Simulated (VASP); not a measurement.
# SiC (F-43m) in VASP: single point with PBE

Aim: the single point of SiC with PBE.

All numbers are computed with VASP 6.6.1; they aren't measurements. Logs are shortened: lines on timing, memory, paths and dates and some standing lists are left out, and cuts for length are marked.

## (1) The cell of the first run

Symmetry: F-43m, No. 216, cubic system. Conventional cell: a = 4.389 Å, b = 4.389 Å, c = 4.389 Å, α = 90.00°, β = 90.00°, γ = 90.00°. Si (site symmetry -43m) has 4 C at 1.90 Å within 2.5 Å. C (site symmetry -43m) has 4 Si at 1.90 Å within 2.5 Å.

## (2) Single point, PBE (10.57 Å³/atom)

The input, INCAR:

```
SYSTEM = SiC
PREC = Accurate
ENCUT = 600
EDIFF = 1E-6
ISMEAR = 0
SIGMA = 0.05
LREAL = .False.
LASPH = .True.
NELM = 120
ALGO = Normal
ISIF = 2
LWAVE = .False.
LCHARG = .False.
GGA = PE
NBANDS = 11
GGA_COMPAT = .False.
```

The input, KPOINTS:

```
regular mesh
0
Gamma
  18 18 18
  0 0 0
```

The input, POSCAR:

```
SiC
1.0
    0.0000000000      2.1947105103      2.1947105103
    2.1947105103      0.0000000000      2.1947105103
    2.1947105103      2.1947105103      0.0000000000
Si C
1 1
Direct
    0.0000000000      0.0000000000      0.0000000000
    0.2500000000      0.2500000000      0.2500000000
```

Potentials or basis: VASP PAW PBE potentials, release 64 (Si, C).

Started as:

```console
$ cat potpaw_PBE.64/Si/POTCAR potpaw_PBE.64/C/POTCAR > POTCAR
$ mpirun -np 1 vasp_std > vasp.out
```

OUTCAR:

```text
SYSTEM = SiC
   PREC = Accurate
   ENCUT = 600
   EDIFF = 1E-6
   ISMEAR = 0
   LREAL = .False.
   LASPH = .True.
   NELM = 120
   ISIF = 2
   GGA = PE

 ion  position               nearest neighbor table
   1  0.000  0.000  0.000-   2 1.90   2 1.90   2 1.90   2 1.90
   2  0.250  0.250  0.250-   1 1.90   1 1.90   1 1.90   1 1.90

  LATTYP: Found a face centered cubic cell.
 ALAT       =     4.3894210206

  Lattice vectors:

 A1 = (   0.0000000000,   2.1947105103,   2.1947105103)
 A2 = (   2.1947105103,   0.0000000000,   2.1947105103)
 A3 = (   2.1947105103,   2.1947105103,   0.0000000000)

Analysis of symmetry for initial positions (statically):
=====================================================================
 Subroutine PRICEL returns:
 Original cell was already a primitive cell.

 Routine SETGRP: Setting up the symmetry group for a
 face centered cubic supercell.

 Subroutine GETGRP returns: Found 24 space group operations
 (whereof 24 operations were pure point group operations)
 out of a pool of 48 trial point group operations.

The static configuration has the point symmetry T_d .

Analysis of symmetry for dynamics (positions and initial velocities):
=====================================================================
 Subroutine PRICEL returns:
 Original cell was already a primitive cell.

 Routine SETGRP: Setting up the symmetry group for a
 face centered cubic supercell.

 Subroutine GETGRP returns: Found 24 space group operations
 (whereof 24 operations were pure point group operations)
 out of a pool of 48 trial point group operations.

The dynamic configuration has the point symmetry T_d .

 Subroutine INISYM returns: Found 24 space group operations
 (whereof 24 operations are pure point group operations),
 and found     1 'primitive' translations

----------------------------------------------------------------------------------------

                                     Primitive cell

  volume of cell :      21.1428

  direct lattice vectors                    reciprocal lattice vectors
     0.000000000  2.194710510  2.194710510    -0.227820479  0.227820479  0.227820479
     2.194710510  0.000000000  2.194710510     0.227820479 -0.227820479  0.227820479
     2.194710510  2.194710510  0.000000000     0.227820479  0.227820479 -0.227820479

  length of vectors
     3.103789369  3.103789369  3.103789369     0.394596645  0.394596645  0.394596645

  position of ions in fractional coordinates (direct lattice)
     0.000000000  0.000000000  0.000000000
     0.250000000  0.250000000  0.250000000

  ion indices of the primitive-cell ions
   primitive index   ion index
                 1           1
                 2           2

----------------------------------------------------------------------------------------

 KPOINTS: regular mesh

Automatic generation of k-mesh.
 Grid dimensions read from file:
 generate k-points for:   18   18   18

 Generating k-lattice:

  Cartesian coordinates                     Fractional coordinates (reciprocal lattice)
    -0.012656693  0.012656693  0.012656693     0.055555556  0.000000000  0.000000000
     0.012656693 -0.012656693  0.012656693     0.000000000  0.055555556  0.000000000
     0.012656693  0.012656693 -0.012656693     0.000000000  0.000000000  0.055555556

  Length of vectors
     0.021922036  0.021922036  0.021922036

  Shift w.r.t. Gamma in fractional coordinates (k-lattice)
     0.000000000  0.000000000  0.000000000

 Subroutine IBZKPT returns following result:
 ===========================================

 Found    195 irreducible k-points:

 Following reciprocal coordinates:
            Coordinates               Weight
  0.000000  0.000000  0.000000      1.000000
  0.055556  0.000000  0.000000      8.000000
  0.111111  0.000000  0.000000      8.000000
  0.166667  0.000000  0.000000      8.000000
  0.222222  0.000000  0.000000      8.000000
  0.277778  0.000000  0.000000      8.000000
[... 16 lines left out ...]
 -0.277778  0.055556  0.000000     24.000000
 -0.222222  0.055556  0.000000     24.000000
 [... further k-points ...]
   k-points           NKPTS =    195   k-points in BZ     NKDIM =    195   number of bands    NBANDS=     11
   number of dos      NEDOS =    301   number of ions     NIONS =      2
   total plane-waves  NPLWV =  21952
   dimension x,y,z NGX =    28 NGY =   28 NGZ =   28
   dimension x,y,z NGXF=    56 NGYF=   56 NGZF=   56
   ions per type =               1   1
   NGX,Y,Z   is equivalent  to a cutoff of  15.00, 15.00, 15.00 a.u.
   NGXF,Y,Z  is equivalent  to a cutoff of  29.99, 29.99, 29.99 a.u.
 SYSTEM =  SiC
   PREC   = accura    normal or accurate (medium, high low for compatibility)
   ISTART =      0    job   : 0-new  1-cont  2-samecut
   ICHARG =      2    charge: 1-file 2-atom 10-const
   ISPIN  =      1    spin polarized calculation?
   LNONCOLLINEAR =      F non collinear calculations
   LSORBIT =      F    spin-orbit coupling
   LASPH  =      T    aspherical Exc in radial PAW
   ENCUT  =  600.0 eV  44.10 Ry    6.64 a.u.   6.20  6.20  6.20*2*pi/ulx,y,z
   NELM   =    120;   NELMIN=  2; NELMDL= -5     # of ELM steps
   EDIFF  = 0.1E-05   stopping-criterion for ELM
   LREAL  =      F    real-space projection
   EDIFFG = 0.1E-04   stopping-criterion for IOM
   NSW    =      0    number of steps for IOM
   IBRION =     -1    ionic relax: 0-MD 1-quasi-New 2-CG
   NFREE  =      0    steps in history (QN), initial steepest desc. (CG)
   ISIF   =      2    stress and relaxation
   ISYM   =      2    0-nonsym 1-usesym 2-fastsym
   POTIM  = 0.5000    time-step for ionic-motion
   TEBEG  =    0.0;   TEEND  =   0.0 temperature during run
   PSTRESS=    0.0 pullay stress
   NELECT =       8.0000    total number of electrons
   NUPDOWN=      -1.0000    fix difference up-down
   EMIN   =  10.00;   EMAX   =-10.00  energy-range for DOS
   EFERMI =   0.00;   METHOD = LEGACY
   ISMEAR =     0;   SIGMA  =   0.05  broadening in eV -4-tet -1-fermi 0-gaus
   EFERMI_NEDOS =   21; number of points for ismear=-14 and -15
   IALGO  =     38    algorithm
   IMIX   =      4    mixing-type and parameters
     AMIX     =   0.40;   BMIX     =  1.00
     AMIX_MAG =   1.60;   BMIX_MAG =  1.00
  volume/ion in A,a.u.               =      10.57        71.34
  Fermi-wavevector in a.u.,A,eV,Ry     =   1.184089  2.237603 19.076268  1.402066
  Thomas-Fermi vector in A             =   2.320310
   LORBIT       =      0    0 simple, 1 ext, 2 COOP (PROOUT), +10 PAW based schemes
   GGA     = PE    functional components
   LHFCALC =     F    Hartree Fock is set to
   AEXX    =    0.0000 exact exchange contribution
   IVDW    =     0    specifies the selected vdW correction
   LEPSILON=     F    determine dielectric tensor
   LRPA    =     F    only Hartree local field effects (RPA)
 non-spin polarized calculation
 Gauss-broadening in eV      SIGMA  =   0.05
  energy-cutoff  :      600.00
  volume of cell :       21.14
 maximum number of plane-waves:       725
 NGX is ok and might be reduce to    28

 number of electron       8.0000000 magnetization

 Free energy of the ion-electron system (eV)
  ---------------------------------------------------
  ext. energy  EPLUGINS =         0.00000000
  ---------------------------------------------------
  free energy    TOTEN  =       -15.06170807 eV

  energy without entropy =      -15.06170807  energy(sigma->0) =      -15.06170807

 E-fermi :   8.0627     XC(G=0): -11.2624

 val. band max:        7.8660500896   @ k =   0.0000   0.0000   0.0000
 cond. band min:       9.2431842081   @ k =   0.5000   0.5000   0.0000
 fundamental gap:      1.3771341185
 Fermi energy:         8.0627115385

 k-point     1 :       0.0000    0.0000    0.0000
  band No.  band energies     occupation
      1      -7.3689      2.00000
      2       7.8660      2.00000
      3       7.8660      2.00000
      4       7.8661      2.00000
      5      13.8473      0.00000
      6      15.0260      0.00000
      7      15.0260      0.00000
      8      15.0260      0.00000
      9      22.2484      0.00000
     10      22.2484      0.00000
     11      24.0150      0.00000

 k-point     2 :       0.0556    0.0000    0.0000
  band No.  band energies     occupation
      1      -7.3094      2.00000
      2       7.5257      2.00000
      3       7.8229      2.00000
      4       7.8229      2.00000
      5      14.0020      0.00000
      6      15.0616      0.00000
      7      15.1069      0.00000
      8      15.1069      0.00000
      9      21.8547      0.00000
     10      21.8547      0.00000
     11      24.1059      0.00000

 k-point     3 :       0.1111    0.0000    0.0000
  band No.  band energies     occupation
      1      -7.1319      2.00000
      2       6.6572      2.00000
      3       7.7044      2.00000
      4       7.7044      2.00000
      5      14.1433      0.00000
      6      15.3134      0.00000
      7      15.3134      0.00000
      8      15.3695      0.00000
      9      21.1952      0.00000
     10      21.1952      0.00000
     11      23.8705      0.00000

 k-point     4 :       0.1667    0.0000    0.0000
  band No.  band energies     occupation
      1      -6.8389      2.00000
      2       5.5101      2.00000
      3       7.5378      2.00000
      4       7.5378      2.00000
      5      14.0136      0.00000
      6      15.5413      0.00000
      7      15.5413      0.00000
      8      16.0204      0.00000
      9      20.7419      0.00000
     10      20.7419      0.00000
     11      23.3619      0.00000

 k-point     5 :       0.2222    0.0000    0.0000
  band No.  band energies     occupation
      1      -6.4352      2.00000
      2       4.2516      2.00000
      3       7.3537      2.00000
      4       7.3537      2.00000
      5      13.7835      0.00000
      6      15.6540      0.00000
      7      15.6540      0.00000
      8      16.7217      0.00000
      9      20.7044      0.00000
     10      20.7044      0.00000
     11      22.9437      0.00000
[... 211 lines left out ...]
 k-point    21 :      -0.3889    0.0556    0.0000
  band No.  band energies     occupation
      1      -4.4584      2.00000
      2       0.3821      2.00000
      3       6.4998      2.00000
      4       6.9271      2.00000
      5      13.3757      0.00000
      6      15.0206      0.00000
      7      15.1928      0.00000
      8      18.0060      0.00000
      9      22.7372      0.00000
     10      23.1945      0.00000
     11      24.5153      0.00000

 k-point    22 :      -0.3333    0.0556    0.0000
  band No.  band energies     occupation
      1      -5.0840      2.00000
      2       1.4117      2.00000
      3       6.5513      2.00000
      4       7.0872      2.00000
      5      13.5038      0.00000
      6      15.2750      0.00000
      7      15.3132      0.00000
      8      17.8023      0.00000
      9      21.5561      0.00000
     10      22.6304      0.00000
     11      23.8106      0.00000

 k-point    23 :      -0.2778    0.0556    0.0000
  band No.  band energies     occupation
      1      -5.6917      2.00000
      2       2.5912      2.00000
      3       6.6603      2.00000
      4       7.2723      2.00000
      5      13.6807      0.00000
      6      15.4571      0.00000
      7      15.5417      0.00000
      8      17.4208      0.00000
      9      20.6110      0.00000
     10      22.0186      0.00000
     11      23.3829      0.00000

 k-point    24 :      -0.2222    0.0556    0.0000
  band No.  band energies     occupation
      1      -6.2263      2.00000
      2       3.8393      2.00000
      3       6.8229      2.00000
      4       7.4660      2.00000
      5      13.8984      0.00000
      6      15.5317      0.00000
      7      15.6866      0.00000
      8      16.9136      0.00000
      9      20.0425      0.00000
     10      21.4654      0.00000
     11      23.4127      0.00000

 [... further k-points ...]

------------------------ aborting loop because EDIFF is reached ----------------------------------------

  FORCE on cell =-STRESS in cart. coord.  units (eV):
  Direction    XX          YY          ZZ          XY          YZ          ZX
  --------------------------------------------------------------------------------------
  -------------------------------------------------------------------------------------
  Total       -0.2074121     -0.2074121     -0.2074121     -0.0000000      0.0000000      0.0000000
  in kB      -15.7174796    -15.7174796    -15.7174796     -0.0000000      0.0000000      0.0000000
  external PRESSURE =     -15.7174796 kB  Pullay stress =       0.0000000 kB

 VOLUME and BASIS-vectors are now :
 -----------------------------------------------------------------------------
  energy-cutoff  :      600.00
  volume of cell :       21.14
      direct lattice vectors                 reciprocal lattice vectors
     0.000000000  2.194710510  2.194710510    -0.227820479  0.227820479  0.227820479
     2.194710510  0.000000000  2.194710510     0.227820479 -0.227820479  0.227820479
     2.194710510  2.194710510  0.000000000     0.227820479  0.227820479 -0.227820479

 POSITION                                       TOTAL-FORCE (eV/Angst)
 -----------------------------------------------------------------------------------
      0.00000      0.00000      0.00000        -0.000000     -0.000000     -0.000000
      1.09736      1.09736      1.09736         0.000000      0.000000      0.000000
 -----------------------------------------------------------------------------------
    total drift:                               -0.000000     -0.000000     -0.000000

  FREE ENERGIE OF THE ION-ELECTRON SYSTEM (eV)
  ---------------------------------------------------
  free  energy   TOTEN  =       -15.0617080686 eV

  energy  without entropy=      -15.0617080686  energy(sigma->0) =      -15.06170807
```

Run time: 47 s. Hardware: 1 thread of Intel Xeon 8481C, shared host; peak memory 0.19 GiB.

Results:

```yaml
Free_energy: -15.0617 eV
Pressure: -1.6 GPa
Band_gap_on_the_k_mesh: 1.38 eV (least direct gap 4.52 eV)
```
